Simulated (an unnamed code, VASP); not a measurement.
# SnS2 in VASP and in the unnamed code

```
S Sn
1.0
     3.59100    0.00000    0.00000
    -1.79550    3.10990    0.00000
     0.00000    0.00000   31.91554
S Sn
2 1
Cartesian
  0.0000 0.0000 14.3967
  1.7955 1.0366 17.5197
  0.0000 2.0733 15.9582
```

Alike in both runs: task single point; functional PBE; dispersion D3(BJ); k mesh 9 × 9 × 1; occupations gaussian, width 0.02 eV; no spin polarisation.

|  | VASP | unnamed code |
| --- | --- | --- |
| version | VASP 6.6.1 | unnamed code |
| potentials or method | VASP PAW PBE potentials, release 64 (S, Sn_d), cutoff 400 eV | scalar-relativistic, plane waves, PAW |
| valence electrons in the cell | 26 | 26 |

|  | VASP | unnamed code | unnamed code less VASP |
| --- | --- | --- | --- |
| gap on the k mesh at the Fermi level (eV) | 1.38 | 1.38 | 0.000 |
| least direct gap on the mesh (eV) | 1.74 | 1.74 | 0.000 |
| rms of the force components (eV/Å) | 0.278 | 0.275 | -0.0031 |

The unnamed code's warnings: structure snapped to symmetry.

Cost of the runs:

|  | VASP | unnamed code |
| --- | --- | --- |
| wall time | not given | 4.7 s |
| run on | 1 core | 1 thread |
| processor | Intel Xeon 6975P-C (Granite Rapids) | Intel Xeon Platinum 8488C (Sapphire Rapids) |
| launch command | `mpirun -np 1 vasp_std > vasp.out` | `dft run input.yaml --threads 1 --pin off --max-ram 3072MiB --backend cpu --events-out ev --progress --plain --runs-dir out` |

Each time is that of a single run on a shared host, so it is rough. A time includes anything else that the run computed. The unnamed code was a development build. These times show the scale of the cost.
